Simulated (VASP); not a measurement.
# InP (F-43m) in VASP: single point with LDA

Aim: the single point of InP with LDA.

Program: VASP 6.6.1. These are calculated values, not measurements. Logs are shortened: lines on timing, memory, paths and dates and some standing lists are left out, and cuts for length are marked.

## (1) The cell of the first run

Symmetry: F-43m, No. 216, cubic system. Conventional cell: a = 5.827 Å, b = 5.827 Å, c = 5.827 Å, α = 90.00°, β = 90.00°, γ = 90.00°. In (site symmetry -43m) has 4 P at 2.52 Å within 3.3 Å. P (site symmetry -43m) has 4 In at 2.52 Å within 3.3 Å.

## (2) Single point, LDA

Contents of INCAR:

```
SYSTEM = InP
PREC = Accurate ; ENCUT = 500
EDIFF = 1E-6 ; ISMEAR = 0
SIGMA = 0.02 ; LREAL = .False.
LASPH = .True. ; NELM = 120
ALGO = Normal ; ISIF = 2
LWAVE = .False. ; LCHARG = .True.
GGA = CA ; LELF = .True.
LVHAR = .True. ; NBANDS = 16
GGA_COMPAT = .False.
```

Contents of KPOINTS:

```
regular mesh
0
Gamma
  10 10 10
  0 0 0
```

Contents of POSCAR:

```
InP
1.0
    0.0000000000      2.9133909250      2.9133909250
    2.9133909250      0.0000000000      2.9133909250
    2.9133909250      2.9133909250      0.0000000000
In P
1 1
Direct
    0.0000000000      0.0000000000      0.0000000000
    0.7500000000      0.7500000000      0.7500000000
```

Potentials or basis: VASP PAW LDA potentials, release 64 (In_d, P).

The run is started by

```console
$ cat potpaw_LDA.64/In_d/POTCAR potpaw_LDA.64/P/POTCAR > POTCAR
$ mpirun -np 1 vasp_std > vasp.out
```

OUTCAR:

```text
SYSTEM = InP
   PREC = Accurate
   ENCUT = 500
   EDIFF = 1E-6
   ISMEAR = 0
   LREAL = .False.
   LASPH = .True.
   NELM = 120
   ISIF = 2
   GGA = CA

 ion  position               nearest neighbor table
   1  0.000  0.000  0.000-   2 2.52   2 2.52   2 2.52   2 2.52
   2  0.750  0.750  0.750-   1 2.52   1 2.52   1 2.52   1 2.52

  LATTYP: Found a face centered cubic cell.
 ALAT       =     5.8267818500

  Lattice vectors:

 A1 = (   0.0000000000,   2.9133909250,   2.9133909250)
 A2 = (   2.9133909250,   0.0000000000,   2.9133909250)
 A3 = (   2.9133909250,   2.9133909250,   0.0000000000)

Analysis of symmetry for initial positions (statically):
=====================================================================
 Subroutine PRICEL returns:
 Original cell was already a primitive cell.

 Routine SETGRP: Setting up the symmetry group for a
 face centered cubic supercell.

 Subroutine GETGRP returns: Found 24 space group operations
 (whereof 24 operations were pure point group operations)
 out of a pool of 48 trial point group operations.

The static configuration has the point symmetry T_d .

Analysis of symmetry for dynamics (positions and initial velocities):
=====================================================================
 Subroutine PRICEL returns:
 Original cell was already a primitive cell.

 Routine SETGRP: Setting up the symmetry group for a
 face centered cubic supercell.

 Subroutine GETGRP returns: Found 24 space group operations
 (whereof 24 operations were pure point group operations)
 out of a pool of 48 trial point group operations.

The dynamic configuration has the point symmetry T_d .

 Subroutine INISYM returns: Found 24 space group operations
 (whereof 24 operations are pure point group operations),
 and found     1 'primitive' translations

----------------------------------------------------------------------------------------

                                     Primitive cell

  volume of cell :      49.4568

  direct lattice vectors                    reciprocal lattice vectors
     0.000000000  2.913390925  2.913390925    -0.171621321  0.171621321  0.171621321
     2.913390925  0.000000000  2.913390925     0.171621321 -0.171621321  0.171621321
     2.913390925  2.913390925  0.000000000     0.171621321  0.171621321 -0.171621321

  length of vectors
     4.120156959  4.120156959  4.120156959     0.297256848  0.297256848  0.297256848

  position of ions in fractional coordinates (direct lattice)
     0.000000000  0.000000000  0.000000000
     0.750000000  0.750000000  0.750000000

[... 77 lines left out ...]
   LREAL  =      F    real-space projection
   EDIFFG = 0.1E-04   stopping-criterion for IOM
   NSW    =      0    number of steps for IOM
   IBRION =     -1    ionic relax: 0-MD 1-quasi-New 2-CG
   NFREE  =      0    steps in history (QN), initial steepest desc. (CG)
   ISIF   =      2    stress and relaxation
   ISYM   =      2    0-nonsym 1-usesym 2-fastsym
   POTIM  = 0.5000    time-step for ionic-motion
   TEBEG  =    0.0;   TEEND  =   0.0 temperature during run
   PSTRESS=    0.0 pullay stress
   NELECT =      18.0000    total number of electrons
   NUPDOWN=      -1.0000    fix difference up-down
   EMIN   =  10.00;   EMAX   =-10.00  energy-range for DOS
   EFERMI =   0.00;   METHOD = LEGACY
   ISMEAR =     0;   SIGMA  =   0.02  broadening in eV -4-tet -1-fermi 0-gaus
   EFERMI_NEDOS =   21; number of points for ismear=-14 and -15
   IALGO  =     38    algorithm
   IMIX   =      4    mixing-type and parameters
     AMIX     =   0.40;   BMIX     =  1.00
     AMIX_MAG =   1.60;   BMIX_MAG =  1.00
  volume/ion in A,a.u.               =      24.73       166.88
  Fermi-wavevector in a.u.,A,eV,Ry     =   1.168845  2.208797 18.588259  1.366199
  Thomas-Fermi vector in A             =   2.305326
   LORBIT       =      0    0 simple, 1 ext, 2 COOP (PROOUT), +10 PAW based schemes
   GGA     = CA    functional components
   LHFCALC =     F    Hartree Fock is set to
   AEXX    =    0.0000 exact exchange contribution
   IVDW    =     0    specifies the selected vdW correction
   LEPSILON=     F    determine dielectric tensor
   LRPA    =     F    only Hartree local field effects (RPA)
 non-spin polarized calculation
 Gauss-broadening in eV      SIGMA  =   0.02
  energy-cutoff  :      500.00
  volume of cell :       49.46
 maximum number of plane-waves:      1279
   NGX = 15   NGY = 15   NGZ = 15

 number of electron      18.0000011 magnetization

 Free energy of the ion-electron system (eV)
  ---------------------------------------------------
  ext. energy  EPLUGINS =         0.00000000
  ---------------------------------------------------
  free energy    TOTEN  =        -9.67415557 eV

  energy without entropy =       -9.67415557  energy(sigma->0) =       -9.67415557

 E-fermi :   5.3057     XC(G=0):  -9.6869

 val. band max:        5.2040375751   @ k =   0.0000   0.0000   0.0000
 cond. band min:       5.8102615821   @ k =   0.0000   0.0000   0.0000
 fundamental gap:      0.6062240070
 Fermi energy:         5.3057160207

 k-point     1 :       0.0000    0.0000    0.0000
  band No.  band energies     occupation
      1      -9.0200      2.00000
      2      -9.0200      2.00000
      3      -9.0200      2.00000
      4      -8.8560      2.00000
      5      -8.8560      2.00000
      6      -6.4636      2.00000
[... 433 lines left out ...]
      3      -8.9341      2.00000
      4      -8.8952      2.00000
      5      -8.8272      2.00000
      6      -4.7213      2.00000
[... 8 lines left out ...]
     15      15.8397      0.00000
     16      17.9089      0.00000

 [... further k-points ...]

------------------------ aborting loop because EDIFF is reached ----------------------------------------

  FORCE on cell =-STRESS in cart. coord.  units (eV):
  Direction    XX          YY          ZZ          XY          YZ          ZX
  --------------------------------------------------------------------------------------
  -------------------------------------------------------------------------------------
  Total        0.0066391      0.0066391      0.0066391      0.0000000      0.0000000     -0.0000000
  in kB        0.2150766      0.2150766      0.2150766      0.0000000      0.0000000     -0.0000000
  external PRESSURE =       0.2150766 kB  Pullay stress =       0.0000000 kB

 VOLUME and BASIS-vectors are now :
 -----------------------------------------------------------------------------
  energy-cutoff  :      500.00
  volume of cell :       49.46
      direct lattice vectors                 reciprocal lattice vectors
     0.000000000  2.913390925  2.913390925    -0.171621321  0.171621321  0.171621321
     2.913390925  0.000000000  2.913390925     0.171621321 -0.171621321  0.171621321
     2.913390925  2.913390925  0.000000000     0.171621321  0.171621321 -0.171621321

 POSITION                                       TOTAL-FORCE (eV/Angst)
 -----------------------------------------------------------------------------------
      0.00000      0.00000      0.00000         0.000000      0.000000      0.000000
      4.37009      4.37009      4.37009        -0.000000     -0.000000     -0.000000
 -----------------------------------------------------------------------------------
    total drift:                                0.000000      0.000000      0.000000

  FREE ENERGIE OF THE ION-ELECTRON SYSTEM (eV)
  ---------------------------------------------------
  free  energy   TOTEN  =        -9.6741555659 eV

  energy  without entropy=       -9.6741555659  energy(sigma->0) =       -9.67415557
```

OSZICAR:

```text
N       E                     dE             d eps       ncg     rms          rms(c)
DAV:   1     0.109060447927E+03    0.10906E+03   -0.83169E+03  1528   0.125E+03
DAV:   2    -0.280084622813E+01   -0.11186E+03   -0.10701E+03  1696   0.293E+02
DAV:   3    -0.991838970499E+01   -0.71175E+01   -0.70870E+01  1920   0.730E+01
DAV:   4    -0.101094374330E+02   -0.19105E+00   -0.19099E+00  1984   0.129E+01
DAV:   5    -0.101176582264E+02   -0.82208E-02   -0.82206E-02  2168   0.224E+00    0.599E+00
DAV:   6    -0.972303843745E+01    0.39462E+00   -0.58563E-01  2440   0.128E+01    0.355E+00
DAV:   7    -0.967956643945E+01    0.43472E-01   -0.14188E-01  2184   0.307E+00    0.119E+00
DAV:   8    -0.967432835446E+01    0.52381E-02   -0.13433E-02  1928   0.133E+00    0.380E-01
DAV:   9    -0.967412745894E+01    0.20090E-03   -0.10066E-03  2096   0.330E-01    0.181E-01
DAV:  10    -0.967415444411E+01   -0.26985E-04   -0.15532E-04  2248   0.179E-01    0.101E-01
DAV:  11    -0.967415783388E+01   -0.33898E-05   -0.34702E-05  2296   0.906E-02    0.613E-02
DAV:  12    -0.967415555700E+01    0.22769E-05   -0.49182E-06  1840   0.157E-02    0.991E-03
DAV:  13    -0.967415556587E+01   -0.88748E-08   -0.48331E-07  1080   0.393E-03
   1 F= -.96741556E+01 E0= -.96741556E+01  d E =-.201668E-15
```

stdout:

```text
POSCAR found type information on POSCAR InP
 POSCAR found :  2 types and       2 ions
 scaLAPACK will be used
 LDA part: xc-table for (Slater(with rela. corr.)+CA(PZ))
 , standard interpolation
 POSCAR, INCAR and KPOINTS ok, starting setup
 FFT: planning ... GRIDC
 FFT: planning ... GRID_SOFT
 FFT: planning ... GRID
 WAVECAR not read
 entering main loop
```

Run time: 25 s. Hardware: 1 thread of Intel Xeon (Emerald Rapids), shared host; peak memory 0.17 GiB.

What came out:

```
Free energy            : -9.6742 eV
Pressure               : 0.0 GPa
Band gap on the k mesh : 0.61 eV
```

Caveat: semilocal functionals underestimate gaps, and a narrow one can read as zero; spin-orbit coupling is left out, which moves the levels of the heavy elements.
